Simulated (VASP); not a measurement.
Input of a VASP 6.6.1 run:

The input POSCAR:

```
Tl
1.0
    0.0000000000      2.5314858093      2.5314858093
    2.5314858093      0.0000000000      2.5314858093
    2.5314858093      2.5314858093      0.0000000000
Tl
1
Direct
    0.0000000000      0.0000000000      0.0000000000
```

Contents of INCAR.step1:

```
SYSTEM = Tl
PREC = Accurate
ENCUT = 520
ISMEAR = -1
SIGMA = 0.1
LREAL = .False.
LASPH = .True.
NELM = 80
NBANDS = 12
GGA = PE
ALGO = Normal
EDIFF = 1E-4
LWAVE = .True.
LCHARG = .False.
```

The input INCAR.step2:

```
SYSTEM = Tl
PREC = Accurate
ENCUT = 520
EDIFF = 1E-6
ISMEAR = -1
SIGMA = 0.1
LREAL = .False.
LASPH = .True.
NELM = 80
ALGO = Normal
ISIF = 2
LWAVE = .False.
LCHARG = .False.
METAGGA = R2SCAN
LMIXTAU = .True.
NBANDS = 12
ISTART = 1
```

Contents of KPOINTS:

```
Automatic mesh
0
Gamma
  12 12 12
  0 0 0
```

Potentials or basis: VASP PAW PBE potentials, release 64 (Tl_d).

Command:

```console
$ cat potpaw_PBE.64/Tl_d/POTCAR > POTCAR
$ cp INCAR.step1 INCAR
$ mpirun -np 1 vasp_std > vasp.out
$ cp INCAR.step2 INCAR
$ mpirun -np 1 vasp_std > vasp.out
```

(1) What does it give for the band gap on the k mesh?

(2) Estimate the pressure.

## Answers

(1) zero (an odd number of electrons rules out a gap without spin polarisation).

(2) -2.1 GPa.

Caveat: the PAW data sets were made with another functional, which shifts forces and pressure a little; spin-orbit coupling is left out, which moves the levels of the heavy elements.

The r2SCAN single point behind this needed 2.1 min on one MPI rank of AMD EPYC 9755. The host was shared with other jobs.
